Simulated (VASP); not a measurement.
# Hg2F3 (R-3c) in VASP: a series of runs

Hg2F3 is run at these levels: r2SCAN; tasks: single point.

Everything below comes from runs of VASP 6.6.1. Logs are shortened: lines on timing, memory, paths and dates and some standing lists are left out, and cuts for length are marked.

## 1. The cell of the first run

The structure is trigonal, space group R-3c (No. 167). The conventional cell has a = 5.687 Å, b = 5.687 Å, c = 15.039 Å, α = 90.00°, β = 90.00°, γ = 120.00°. Within 2.9 Å of Hg (site symmetry 3) lie 6 F at 2.19 to 2.34 Å. Within 3.3 Å of F (site symmetry 2) lie 4 Hg at 2.19 to 2.34 Å and 8 F at 2.94 to 3.21 Å.

## 2. Single point, r2SCAN

Input file POSCAR:

```
Hg2F3
1.0
    2.8435880000      4.9252370000      0.0000000000
   -2.8435880000      4.9252370000      0.0000000000
    0.0000000000     -3.2834920000      5.0131210000
Hg F
4 6
Direct
    0.3573100000      0.3573100000      0.0719300000
    0.1426900000      0.1426900000      0.4280700000
    0.6426900000      0.6426900000      0.9280700000
    0.8573100000      0.8573100000      0.5719300000
    0.5480000000      0.9520000000      0.7500000000
    0.2500000000      0.5480000000      0.7500000000
    0.9520000000      0.2500000000      0.7500000000
    0.4520000000      0.0480000000      0.2500000000
    0.7500000000      0.4520000000      0.2500000000
    0.0480000000      0.7500000000      0.2500000000
```

Input file INCAR.step1:

```
PREC     = Accurate       # precision mode
ENCUT    = 520            # plane-wave cutoff, eV
ISMEAR   = -1             # smearing method
SIGMA    = 0.1            # smearing width, eV
LREAL    = F              # projectors in reciprocal space
LASPH    = T              # aspherical terms in the spheres
NELM     = 80             # most SCF steps
NBANDS   = 56             # bands
GGA      = PE             # functional
ALGO     = Normal         # electronic algorithm
EDIFF    = 1E-4           # SCF threshold, eV
LWAVE    = T              # write WAVECAR
LCHARG   = F              # write CHGCAR
```

Input file INCAR.step2:

```
PREC     = Accurate       # precision mode
ENCUT    = 520            # plane-wave cutoff, eV
EDIFF    = 1E-6           # SCF threshold, eV
ISMEAR   = -1             # smearing method
SIGMA    = 0.1            # smearing width, eV
LREAL    = F              # projectors in reciprocal space
LASPH    = T              # aspherical terms in the spheres
NELM     = 80             # most SCF steps
ALGO     = Normal         # electronic algorithm
ISIF     = 2              # what is computed and relaxed
LWAVE    = F              # write WAVECAR
LCHARG   = F              # write CHGCAR
METAGGA  = R2SCAN         # meta-GGA
LMIXTAU  = T            
NBANDS   = 56             # bands
ISTART   = 1
```

Input file KPOINTS:

```
Automatic mesh
0
Gamma
  4 4 4
```

Potentials or basis: VASP PAW PBE potentials, release 64 (Hg, F).

The run is started by

```
$ cat potpaw_PBE.64/Hg/POTCAR potpaw_PBE.64/F/POTCAR > POTCAR
$ cp INCAR.step1 INCAR
$ mpirun -np 1 vasp_std > vasp.out
$ cp INCAR.step2 INCAR
$ mpirun -np 1 vasp_std > vasp.out
```

OUTCAR:

```text
PREC = Accurate
   ENCUT = 520
   EDIFF = 1E-6
   ISMEAR = -1
   LREAL = F
   LASPH = T
   NELM = 80
   ISIF = 2
   METAGGA = R2SCAN
   ISTART = 1

 ion  position               nearest neighbor table
   1  0.357  0.357  0.072-   9 2.19   8 2.19  10 2.19   7 2.34   6 2.34   5 2.34   2 3.23   3 3.36
                             3 3.36   3 3.36   2 3.74   2 3.74   2 3.74
   2  0.143  0.143  0.428-  10 2.19   8 2.19   9 2.19   6 2.34   7 2.34   5 2.34   1 3.23   4 3.36
                             4 3.36   4 3.36   1 3.74   1 3.74   1 3.74
   3  0.643  0.643  0.928-   6 2.19   5 2.19   7 2.19  10 2.34   9 2.34   8 2.34   4 3.23   1 3.36
                             1 3.36   1 3.36   4 3.74   4 3.74   4 3.74
   4  0.857  0.857  0.572-   7 2.19   5 2.19   6 2.19   9 2.34  10 2.34   8 2.34   3 3.23   2 3.36
                             2 3.36   2 3.36   3 3.74   3 3.74   3 3.74
   5  0.548  0.952  0.750-   3 2.19   4 2.19   1 2.34   2 2.34
   6  0.250  0.548  0.750-   3 2.19   4 2.19   2 2.34   1 2.34
   7  0.952  0.250  0.750-   4 2.19   3 2.19   1 2.34   2 2.34
   8  0.452  0.048  0.250-   1 2.19   2 2.19   3 2.34   4 2.34
   9  0.750  0.452  0.250-   1 2.19   2 2.19   4 2.34   3 2.34
  10  0.048  0.750  0.250-   2 2.19   1 2.19   3 2.34   4 2.34

  LATTYP: Found a trigonal (rhomboedric) cell.
 ALAT       =     5.9927207109
 COS(alpha) =     0.5496861906

  Lattice vectors:

 A1 = (   2.8435880000,   1.6417450000,   5.0131210000)
 A2 = (  -2.8435880000,   1.6417450000,   5.0131210000)
 A3 = (   0.0000000000,  -3.2834920000,   5.0131210000)

Analysis of symmetry for initial positions (statically):
=====================================================================
 Subroutine PRICEL returns:
 Original cell was already a primitive cell.

 Routine SETGRP: Setting up the symmetry group for a
 trigonal (rhombohedral) supercell.

 Subroutine GETGRP returns: Found 12 space group operations
 (whereof  6 operations were pure point group operations)
 out of a pool of 12 trial point group operations.

The static configuration has the point symmetry S_6 .
 The point group associated with its full space group is D_3d.

Analysis of symmetry for dynamics (positions and initial velocities):
=====================================================================
 Subroutine PRICEL returns:
 Original cell was already a primitive cell.

 Routine SETGRP: Setting up the symmetry group for a
 trigonal (rhombohedral) supercell.

 Subroutine GETGRP returns: Found 12 space group operations
 (whereof  6 operations were pure point group operations)
 out of a pool of 12 trial point group operations.

The dynamic configuration has the point symmetry S_6 .
 The point group associated with its full space group is D_3d.

 Subroutine INISYM returns: Found 12 space group operations
 (whereof  6 operations are pure point group operations),
 and found     1 'primitive' translations

----------------------------------------------------------------------------------------

                                     Primitive cell

  volume of cell :     140.4210

  direct lattice vectors                    reciprocal lattice vectors
     2.843588000  4.925237000  0.000000000     0.175834193  0.101517957  0.066492191
    -2.843588000  4.925237000  0.000000000    -0.175834193  0.101517957  0.066492191
     0.000000000 -3.283492000  5.013121000     0.000000000  0.000000000  0.199476534

  length of vectors
     5.687174362  5.687174362  5.992720741     0.213646368  0.213646368  0.199476534

  position of ions in fractional coordinates (direct lattice)
     0.357310000  0.357310000  0.071930000
     0.142690000  0.142690000  0.428070000
     0.642690000  0.642690000  0.928070000
     0.857310000  0.857310000  0.571930000
     0.548000000  0.952000000  0.750000000
     0.250000000  0.548000000  0.750000000
     0.952000000  0.250000000  0.750000000
     0.452000000  0.048000000  0.250000000
     0.750000000  0.452000000  0.250000000
     0.048000000  0.750000000  0.250000000

  ion indices of the primitive-cell ions
   primitive index   ion index
                 1           1
                 2           2
                 3           3
                 4           4
                 5           5
                 6           6
                 7           7
                 8           8
                 9           9
                10          10

----------------------------------------------------------------------------------------

 KPOINTS: Automatic mesh

Automatic generation of k-mesh.
 Grid dimensions read from file:
 generate k-points for:    4    4    4

 Generating k-lattice:

  Cartesian coordinates                     Fractional coordinates (reciprocal lattice)
     0.043958548  0.025379489  0.016623048     0.250000000  0.000000000  0.000000000
    -0.043958548  0.025379489  0.016623048     0.000000000  0.250000000  0.000000000
     0.000000000  0.000000000  0.049869133     0.000000000  0.000000000  0.250000000

  Length of vectors
     0.053411592  0.053411592  0.049869133

  Shift w.r.t. Gamma in fractional coordinates (k-lattice)
     0.000000000  0.000000000  0.000000000

 Subroutine IBZKPT returns following result:
 ===========================================

 Found     13 irreducible k-points:

 Following reciprocal coordinates:
            Coordinates               Weight
  0.000000  0.000000  0.000000      1.000000
  0.250000  0.000000  0.000000      6.000000
  0.500000  0.000000  0.000000      3.000000
  0.250000  0.250000  0.000000      6.000000
  0.500000  0.250000  0.000000     12.000000
 -0.250000  0.250000  0.000000      6.000000
  0.500000  0.500000  0.000000      3.000000
  0.000000  0.000000  0.250000      2.000000
  0.250000  0.000000  0.250000      6.000000
  0.500000  0.000000  0.250000      6.000000
  0.250000  0.250000  0.250000      6.000000
  0.500000  0.250000  0.250000      6.000000
  0.000000  0.000000  0.500000      1.000000
   k-points           NKPTS =     13   k-points in BZ     NKDIM =     13   number of bands    NBANDS=     56
   number of dos      NEDOS =    301   number of ions     NIONS =     10
   total plane-waves  NPLWV =  84672
   dimension x,y,z NGX =    42 NGY =   42 NGZ =   48
   dimension x,y,z NGXF=    84 NGYF=   84 NGZF=   96
   ions per type =               4   6
   NGX,Y,Z   is equivalent  to a cutoff of  12.28, 12.28, 13.32 a.u.
   NGXF,Y,Z  is equivalent  to a cutoff of  24.55, 24.55, 26.63 a.u.
 SYSTEM =  unknown system
   PREC   = accura    normal or accurate (medium, high low for compatibility)
   ISTART =      1    job   : 0-new  1-cont  2-samecut
   ICHARG =      0    charge: 1-file 2-atom 10-const
   ISPIN  =      1    spin polarized calculation?
   LNONCOLLINEAR =      F non collinear calculations
   LSORBIT =      F    spin-orbit coupling
   LASPH  =      T    aspherical Exc in radial PAW
   ENCUT  =  520.0 eV  38.22 Ry    6.18 a.u.  10.57 10.57 11.14*2*pi/ulx,y,z
   NELM   =     80;   NELMIN=  2; NELMDL=  0     # of ELM steps
   EDIFF  = 0.1E-05   stopping-criterion for ELM
   LREAL  =      F    real-space projection
   EDIFFG = 0.1E-04   stopping-criterion for IOM
   NSW    =      0    number of steps for IOM
   IBRION =     -1    ionic relax: 0-MD 1-quasi-New 2-CG
   NFREE  =      0    steps in history (QN), initial steepest desc. (CG)
   ISIF   =      2    stress and relaxation
   ISYM   =      2    0-nonsym 1-usesym 2-fastsym
   POTIM  = 0.5000    time-step for ionic-motion
   TEBEG  =    0.0;   TEEND  =   0.0 temperature during run
   PSTRESS=    0.0 pullay stress
   NELECT =      90.0000    total number of electrons
   NUPDOWN=      -1.0000    fix difference up-down
   EMIN   =  10.00;   EMAX   =-10.00  energy-range for DOS
   EFERMI =   0.00;   METHOD = LEGACY
   ISMEAR =    -1;   SIGMA  =   0.10  broadening in eV -4-tet -1-fermi 0-gaus
   EFERMI_NEDOS =   21; number of points for ismear=-14 and -15
   IALGO  =     38    algorithm
   IMIX   =      4    mixing-type and parameters
     AMIX     =   0.40;   BMIX     =  1.00
     AMIX_MAG =   1.60;   BMIX_MAG =  1.00
  volume/ion in A,a.u.               =      14.04        94.76
  Fermi-wavevector in a.u.,A,eV,Ry     =   1.411492  2.667333 27.107008  1.992309
  Thomas-Fermi vector in A             =   2.533338
   LORBIT       =      0    0 simple, 1 ext, 2 COOP (PROOUT), +10 PAW based schemes
   METAGGA = R2SCAN    functional components
   LHFCALC =     F    Hartree Fock is set to
   AEXX    =    0.0000 exact exchange contribution
   IVDW    =     0    specifies the selected vdW correction
   LEPSILON=     F    determine dielectric tensor
   LRPA    =     F    only Hartree local field effects (RPA)
 non-spin polarized calculation
  energy-cutoff  :      520.00
  volume of cell :      140.42
 maximum number of plane-waves:      3822
   NGX = 21   NGY = 21   NGZ = 23

 number of electron      89.9999949 magnetization

 Free energy of the ion-electron system (eV)
  ---------------------------------------------------
  ext. energy  EPLUGINS =         0.00000000
  ---------------------------------------------------
  free energy    TOTEN  =      -226.66558652 eV

  energy without entropy =     -226.63659605  energy(sigma->0) =     -226.65109129

 E-fermi :   3.6072     XC(G=0): -11.3419

 val. band max:        3.4259558821   @ k =   0.5000   0.5000   0.0000
 cond. band min:       3.7484953750   @ k =   0.2500   0.2500   0.2500
 fundamental gap:      0.3225394929
 Fermi energy:         3.6072293990

 k-point     1 :       0.0000    0.0000    0.0000
  band No.  band energies     occupation
      1     -23.6800      2.00000
      2     -23.2923      2.00000
      3     -23.2923      2.00000
      4     -23.2833      2.00000
      5     -23.2833      2.00000
      6     -23.2805      2.00000
[... 756 lines left out ...]
     55      12.9037      0.00000
     56      12.9037      0.00000

------------------------ aborting loop because EDIFF is reached ----------------------------------------

  FORCE on cell =-STRESS in cart. coord.  units (eV):
  Direction    XX          YY          ZZ          XY          YZ          ZX
  --------------------------------------------------------------------------------------
  -------------------------------------------------------------------------------------
  Total       26.0538520     26.0538320     21.1080125      0.0000000     -0.0000028      0.0000000
  in kB      297.2696247    297.2693963    240.8385122      0.0000000     -0.0000320      0.0000000
  external PRESSURE =     278.4591777 kB  Pullay stress =       0.0000000 kB

 VOLUME and BASIS-vectors are now :
 -----------------------------------------------------------------------------
  energy-cutoff  :      520.00
  volume of cell :      140.42
      direct lattice vectors                 reciprocal lattice vectors
     2.843588000  4.925237000  0.000000000     0.175834193  0.101517957  0.066492191
    -2.843588000  4.925237000  0.000000000    -0.175834193  0.101517957  0.066492191
     0.000000000 -3.283492000  5.013121000     0.000000000  0.000000000  0.199476534

 POSITION                                       TOTAL-FORCE (eV/Angst)
 -----------------------------------------------------------------------------------
      0.00000      3.28349      0.36059         0.000000     -0.000000      0.421763
      0.00000     -0.00000      2.14597         0.000000      0.000000     -0.421763
      0.00000      3.28349      4.65253         0.000000      0.000000     -0.421763
      0.00000      6.56698      2.86715         0.000000     -0.000000      0.421763
     -1.14881      4.92524      3.75984        -0.263589      0.000000      0.000000
     -0.84739      1.46772      3.75984         0.131794     -0.228275      0.000000
      1.99620      3.45752      3.75984         0.131794      0.228275      0.000000
      1.14881      1.64175      1.25328         0.263589      0.000000      0.000000
      0.84739      5.09926      1.25328        -0.131794      0.228275      0.000000
     -1.99620      3.10947      1.25328        -0.131794     -0.228275      0.000000
 -----------------------------------------------------------------------------------
    total drift:                                0.000000      0.000000      0.000000

  FREE ENERGIE OF THE ION-ELECTRON SYSTEM (eV)
  ---------------------------------------------------
  free  energy   TOTEN  =      -226.6655865227 eV

  energy  without entropy=     -226.6365960543  energy(sigma->0) =     -226.65109129
```

Run time: 21 min. Hardware: 1 thread of Intel Xeon 8259CL, shared host; peak memory 0.31 GiB.

What came out:

```yaml
Free_energy: -226.6656 eV
Pressure: 27.8 GPa
Largest_force: 0.422 eV/Å
Band_gap_on_the_k_mesh: zero (bands 45 and 46 overlap by 1.29 eV)
```

Forces in eV/Å, atoms in the order of the input:
```
Hg   0.000  0.000  0.422
Hg   0.000  0.000 -0.422
Hg   0.000  0.000 -0.422
Hg   0.000  0.000  0.422
F   -0.264  0.000  0.000
F    0.132 -0.228  0.000
F    0.132  0.228  0.000
F    0.264  0.000  0.000
F   -0.132  0.228  0.000
F   -0.132 -0.228  0.000
```

Stress tensor (GPa, compression positive):
```
29.73  0.00  0.00
 0.00 29.73  0.00
 0.00  0.00 24.08
```

Levels at points of the mesh, in eV from the Fermi level:
```
           k point  band 42  band 43  band 44  band 45  band 46  band 47  band 48  band 49
(0.00, 0.00, 0.00)    -4.21    -3.85    -3.85    -3.85     1.62     1.97     2.23     5.04
(0.50, 0.00, 0.00)    -4.65    -4.34    -4.34    -0.57    -0.57     1.50     1.50     4.96
(0.50, 0.50, 0.00)    -4.36    -4.13    -3.97    -0.18     0.17     1.16     1.64     3.59
(0.00, 0.00, 0.50)    -4.19    -4.19    -4.19    -0.99    -0.99     2.10     2.10     5.68
```

Caveat: the stress differs along the axes, from 24 to 30 GPa; the PAW data sets were made with another functional, which shifts forces and pressure a little; spin-orbit coupling is left out, which moves the levels of the heavy elements.

## 3. Single point, r2SCAN

POSCAR is that of step 2.

Input file INCAR.step1:

```
SYSTEM = Hg2F3
  PREC = Accurate
  ENCUT = 520
  ISMEAR = -1
  SIGMA = 0.1
  LREAL = .FALSE.
  LASPH = .TRUE.
  NELM = 100
  NBANDS = 56
  GGA = PE
  ALGO = Normal
  EDIFF = 1E-4
  LWAVE = .TRUE.
  LCHARG = .FALSE.
```

Input file INCAR.step2:

```
SYSTEM = Hg2F3
  PREC = Accurate
  ENCUT = 520
  EDIFF = 1E-6
  ISMEAR = -1
  SIGMA = 0.1
  LREAL = .FALSE.
  LASPH = .TRUE.
  NELM = 100
  ALGO = Normal
  ISIF = 2
  LWAVE = .FALSE.
  LCHARG = .TRUE.
  METAGGA = R2SCAN
  LMIXTAU = .TRUE.
  LELF = .TRUE.
  LVHAR = .TRUE.
  NBANDS = 56
  ISTART = 1
```

Input file KPOINTS:

```
regular mesh
0
G
  4 4 4
  0 0 0
```

Potentials or basis: VASP PAW PBE potentials, release 64 (Hg, F).

The run is started by

```
$ cat potpaw_PBE.64/Hg/POTCAR potpaw_PBE.64/F/POTCAR > POTCAR
$ cp INCAR.step1 INCAR
$ mpirun -np 1 vasp_std > vasp.out
$ cp INCAR.step2 INCAR
$ mpirun -np 1 vasp_std > vasp.out
```

Wall time 23 min (1 thread of Intel Xeon 8259CL, shared host); peak memory 0.31 GiB.

It converged, with:

| Quantity | Value |
| --- | --- |
| Free energy | -226.6656 eV |
| Pressure | 27.8 GPa |
| Largest force | 0.422 eV/Å |
| Band gap on the k mesh | zero (bands 45 and 46 overlap by 1.29 eV) |

Forces on the atoms (eV/Å):
```
Hg   0.000  0.000  0.422
Hg   0.000  0.000 -0.422
Hg   0.000  0.000 -0.422
Hg   0.000  0.000  0.422
F   -0.264  0.000  0.000
F    0.132 -0.228  0.000
F    0.132  0.228  0.000
F    0.264  0.000  0.000
F   -0.132  0.228  0.000
F   -0.132 -0.228  0.000
```

Stress tensor (GPa, compression positive):
```
29.73  0.00  0.00
 0.00 29.73  0.00
 0.00  0.00 24.08
```

Levels at points of the mesh, in eV from the Fermi level:
```csv
k point,band 43,band 44,band 45,band 46,band 47,band 48
"(0.00, 0.00, 0.00)",-3.85,-3.85,-3.85,1.62,1.97,2.23
"(0.50, 0.00, 0.00)",-4.34,-4.34,-0.57,-0.57,1.50,1.50
"(0.50, 0.50, 0.00)",-4.13,-3.97,-0.18,0.17,1.16,1.64
"(0.00, 0.00, 0.50)",-4.19,-4.19,-0.99,-0.99,2.10,2.10
```

Caveat: the stress differs along the axes, from 24 to 30 GPa; the PAW data sets were made with another functional, which shifts forces and pressure a little; spin-orbit coupling is left out, which moves the levels of the heavy elements.

## 4. Single point, r2SCAN

POSCAR is that of step 3.

Input file INCAR.step1:

```
SYSTEM = Hg2F3
ALGO = Normal ; EDIFF = 1E-4
ENCUT = 520 ; GGA = PE
ISMEAR = -5 ; LASPH = .TRUE.
LCHARG = .FALSE. ; LREAL = .FALSE.
LWAVE = .TRUE. ; NBANDS = 56
NELM = 60 ; PREC = Accurate
SIGMA = 0.1
```

Input file INCAR.step2:

```
SYSTEM = Hg2F3
ALGO = Normal ; EDIFF = 1E-7
ENCUT = 520 ; ISIF = 2
ISMEAR = -5 ; ISTART = 1
LASPH = .TRUE. ; LCHARG = .FALSE.
LMIXTAU = .TRUE. ; LREAL = .FALSE.
LWAVE = .FALSE. ; METAGGA = R2SCAN
NBANDS = 56 ; NELM = 60
PREC = Accurate ; SIGMA = 0.1
```

Input file KPOINTS:

```
k-points
0
G
  4 4 4
  0 0 0
```

The run is started by

```
$ cat potpaw_PBE.64/Hg/POTCAR potpaw_PBE.64/F/POTCAR > POTCAR
$ cp INCAR.step1 INCAR
$ mpirun -np 1 vasp_std > vasp.out
$ cp INCAR.step2 INCAR
$ mpirun -np 1 vasp_std > vasp.out
```

It took 25 min on 1 thread of Intel Xeon 8259CL, shared host; peak memory 0.32 GiB.

The run converged. Its results:

| Property | Result |
| --- | --- |
| Free energy | -226.6037 eV |
| Pressure | 27.9 GPa |
| Largest force | 0.410 eV/Å |
| Band gap on the k mesh | zero (bands 45 and 46 overlap by 1.29 eV) |

Forces on the atoms (eV/Å):
```
Hg   0.000  0.000  0.410
Hg   0.000  0.000 -0.410
Hg   0.000  0.000 -0.410
Hg   0.000  0.000  0.410
F   -0.254  0.000  0.000
F    0.127 -0.220  0.000
F    0.127  0.220  0.000
F    0.254  0.000  0.000
F   -0.127  0.220  0.000
F   -0.127 -0.220  0.000
```

Stress tensor (GPa, compression positive):
```
29.75  0.00  0.00
 0.00 29.75  0.00
 0.00  0.00 24.27
```

Levels at points of the mesh, in eV from the Fermi level:
```
           k point  band 41  band 42  band 43  band 44  band 45  band 46  band 47  band 48  band 49  band 50
(0.00, 0.00, 0.00)    -4.09    -4.09    -3.72    -3.72    -3.72     1.74     2.10     2.35     5.17     6.21
(0.50, 0.00, 0.00)    -4.52    -4.52    -4.22    -4.22    -0.44    -0.44     1.62     1.62     5.08     5.08
(0.50, 0.50, 0.00)    -4.34    -4.23    -4.00    -3.84    -0.06     0.29     1.29     1.76     3.72     3.89
(0.00, 0.00, 0.50)    -4.07    -4.07    -4.07    -4.07    -0.87    -0.87     2.22     2.22     5.80     5.80
```

Caveat: the stress differs along the axes, from 24 to 30 GPa; the PAW data sets were made with another functional, which shifts forces and pressure a little; spin-orbit coupling is left out, which moves the levels of the heavy elements; tetrahedron occupations give inexact forces and stress in metals.

(Continued in part 2 of 2.)

The gap in the log of VASP goes by the Fermi energy; the results here count the filled bands.